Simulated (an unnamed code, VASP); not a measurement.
## Ca in VASP and in the unnamed code

```
Ca
1.0
     3.85366    0.00000    0.00000
    -1.92683    3.33736    0.00000
     0.00000    0.00000    6.34019
Ca
2
Direct
  0.33333 0.66667 0.25000
  0.66667 0.33333 0.75000
```

Alike in both runs: functional PBEsol; k mesh 12 × 12 × 8; occupations gaussian, width 0.1 eV; no spin polarisation.

The unnamed code relaxed the structure, and its values are those at the end. VASP's run is a single point on that final structure, the one shown.

|  | VASP | unnamed code |
| --- | --- | --- |
| version | VASP 6.6.1 | unnamed code |
| potentials or method | VASP PAW PBE potentials, release 64 (Ca_sv) | scalar-relativistic, plane waves, PAW |
| plane-wave cutoff (eV) | 520 | 420 |
| valence electrons in the cell | 20 | 20 |

```csv
,VASP,unnamed code,unnamed code less VASP
gap on the k mesh at the Fermi level (eV),none,none,-
pressure (GPa),0.0,0.0,-0.01
```

VASP's potentials were made for PBE, not for PBEsol. A gap of «none» marks a metal or a gap that the smearing closes. With one functional, cell and mesh, what is left measures potentials, basis and numerics.

Time and hardware:

- unnamed code: 21 s of wall time on 1 thread of an Arm Neoverse N1, started by `dft run input.yaml --threads 1 --pin off --max-ram 2560MiB --backend cpu --events-out ev --progress --plain --runs-dir out`.

Each run was timed once on a shared host, so it is rough. The unnamed code's time covers its whole relaxation, of 2 steps. The unnamed code was a development build. These times show the scale of the cost.
